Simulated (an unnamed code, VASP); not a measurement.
# C: VASP beside the unnamed code

```
C
1.0
     2.52210    0.00000    0.00000
    -1.26105    2.18420    0.00000
     0.00000    0.00000   12.35570
C
12
Direct
  0.66667 0.33333 0.35417
  0.33333 0.66667 0.85417
  0.66667 0.33333 0.14583
  0.33333 0.66667 0.64583
  0.66667 0.33333 0.47917
  0.33333 0.66667 0.97917
  0.66667 0.33333 0.02083
  0.33333 0.66667 0.52083
  0.00000 0.00000 0.81250
  0.00000 0.00000 0.31250
  0.00000 0.00000 0.68750
  0.00000 0.00000 0.18750
```

Alike in both runs: functional PBEsol; k mesh 12 × 12 × 3; occupations fermi-dirac, width 0.05 eV; no spin polarisation.

```csv
,VASP,unnamed code
version,VASP 6.6.1,unnamed code
potentials or method,"VASP PAW PBE potentials, release 64 (C_h)",unnamed-code PAW
plane-wave cutoff (eV),1300,420
valence electrons in the cell,48,48
task,single point,band structure
```

The unnamed code gave:

| Property | Result |
| --- | --- |
| gap on the k mesh at the Fermi level (eV) | 4.26 |
| least direct gap on the mesh (eV) | 5.25 |
| pressure (GPa) | -4.5 |
| traceless stress, the component that is largest in VASP (GPa) | 5.52 |
| rms of the force components (eV/Å) | 0.153 |

What did VASP give for the same quantities?

gap on the k mesh at the Fermi level (eV): 4.26; least direct gap on the mesh (eV): 5.25; pressure (GPa): -4.4; traceless stress, the component that is largest in VASP (GPa): 5.52; rms of the force components (eV/Å): 0.154.

VASP's potentials were made for PBE, not for PBEsol. Atom by atom the forces differ by 0.000 eV/Å (rms over components).

Noted on the unnamed code's run: Pulay correction over one GPa.

How long it took:

|  | VASP | unnamed code |
| --- | --- | --- |
| wall time | not given | 5.5 s |
| run on | 1 core | 4 threads |
| processor | Intel Xeon Platinum 8375C (Ice Lake) | Intel Xeon at 2.7 GHz |
| launch command | `mpirun -np 1 vasp_std > vasp.out` | `dft run input.yaml --threads 4 --pin off --max-ram 11264MiB --backend cpu --events-out ev --progress --plain --runs-dir out` |

Each run was timed once on a host shared with other jobs, which can slow it. A run may also have computed things that aren't shown. The unnamed code was a development build.
